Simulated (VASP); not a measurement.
Here is a VASP 6.6.1 calculation.

File POSCAR:

```
Hf8HO16
1.0
   -0.8929106200      5.2124939800      5.2775973300
    4.2687115500      0.0000000000      5.2725637200
    5.1616221700      5.2124939800     -0.0050336100
Hf O H
8 16 1
Direct
    0.4442170300      0.2722422200      0.0038141100
    0.9328969000      0.7736612200      0.5172491100
    0.0025260000      0.7826420300      0.9471273500
    0.4939358200      0.3150212400      0.4238479300
    0.0492390500      0.2382100900      0.4946462700
    0.5411601200      0.7323929800      0.9939163600
    0.4898835500      0.7323042200      0.5482454800
    0.9852648800      0.2278693300      0.0543481400
    0.1304127800      0.8473648900      0.6050170700
    0.6584829000      0.3187767500      0.0935763100
    0.1069829300      0.4227366500      0.1322187000
    0.6009530100      0.9285490200      0.6249599900
    0.3691332500      0.6610611600      0.8738166700
    0.8676398100      0.1631276200      0.3879354200
    0.3825979500      0.0986890600      0.3595611700
    0.8847108000      0.5895840400      0.8690796000
    0.2993063400      0.0356104800      0.0413254200
    0.7966399300      0.5332223900      0.5507043300
    0.0409855000      0.1132580500      0.8090769600
    0.5770163400      0.6200498100      0.2949849600
    0.1727799100      0.4524477000      0.5142358600
    0.6932285100      0.9745646200      0.9542082700
    0.4587268600      0.3844416100      0.6880635800
    0.9607337800      0.8678798300      0.2025170600
    0.3470807800      0.5790851800      0.2049634000
```

File INCAR.step1:

```
SYSTEM = Hf8HO16
  ALGO = Normal
  EDIFF = 1E-5
  ENCUT = 580
  GGA = PE
  GGA_COMPAT = .FALSE.
  ISMEAR = -1
  LASPH = .TRUE.
  LCHARG = .FALSE.
  LREAL = .FALSE.
  LWAVE = .TRUE.
  NBANDS = 106
  NELECT = 178.0
  NELM = 120
  PREC = Accurate
  SIGMA = 0.01
```

The input INCAR.step2:

```
SYSTEM = Hf8HO16
  ALGO = Normal
  EDIFF = 1E-6
  ENCUT = 580
  GGA_COMPAT = .FALSE.
  ISIF = 2
  ISMEAR = -1
  ISTART = 1
  LASPH = .TRUE.
  LCHARG = .TRUE.
  LELF = .TRUE.
  LMIXTAU = .TRUE.
  LREAL = .FALSE.
  LVHAR = .TRUE.
  LWAVE = .FALSE.
  METAGGA = R2SCAN
  NBANDS = 106
  NELECT = 178.0
  NELM = 120
  PREC = Accurate
  SIGMA = 0.01
```

The input KPOINTS:

```
Automatic mesh
0
Gamma
  1 1 1
  0.25 0.25 0.25
```

Potentials or basis: VASP PAW PBE potentials, release 64 (Hf_pv, O, H).

Launch:

```bash
$ cat potpaw_PBE.64/Hf_pv/POTCAR potpaw_PBE.64/O/POTCAR potpaw_PBE.64/H/POTCAR > POTCAR
$ cp INCAR.step1 INCAR
$ mpirun -np 1 vasp_std > vasp.out
$ cp INCAR.step2 INCAR
$ mpirun -np 1 vasp_std > vasp.out
```

Task: Estimate the largest force.

Result: 0.383 eV/Å.

Forces on the atoms (eV/Å):
```
Hf  -0.193 -0.055 -0.005
Hf  -0.208 -0.061 -0.115
Hf   0.146  0.042  0.206
Hf   0.198  0.013  0.078
Hf   0.149  0.146  0.025
Hf   0.246  0.139 -0.052
Hf  -0.164  0.156 -0.132
Hf  -0.079 -0.071 -0.294
O    0.107 -0.077 -0.063
O    0.057  0.002  0.048
O   -0.128 -0.047  0.036
O   -0.224  0.013 -0.020
O   -0.134  0.003  0.044
O   -0.168  0.062  0.059
O    0.116 -0.040  0.025
O    0.139  0.012 -0.007
O    0.033  0.059  0.214
O    0.021  0.002  0.155
O    0.033 -0.142 -0.094
O    0.202 -0.292 -0.143
O   -0.066 -0.118 -0.023
O   -0.022 -0.010 -0.083
O    0.001  0.113  0.029
O    0.023  0.085 -0.008
H   -0.085  0.068  0.119
```

Caveat: the k points lie up to 0.55 Å⁻¹ apart; the cell carries a net charge on a neutralising background, which shifts energy and pressure; the PAW data sets were made with another functional, which shifts forces and pressure a little.

Run time: the r2SCAN single point behind this (25 atoms in its input) needed 10 min of wall time on one MPI rank of Intel Xeon 8481C. The host was shared with other jobs, which can slow a run.
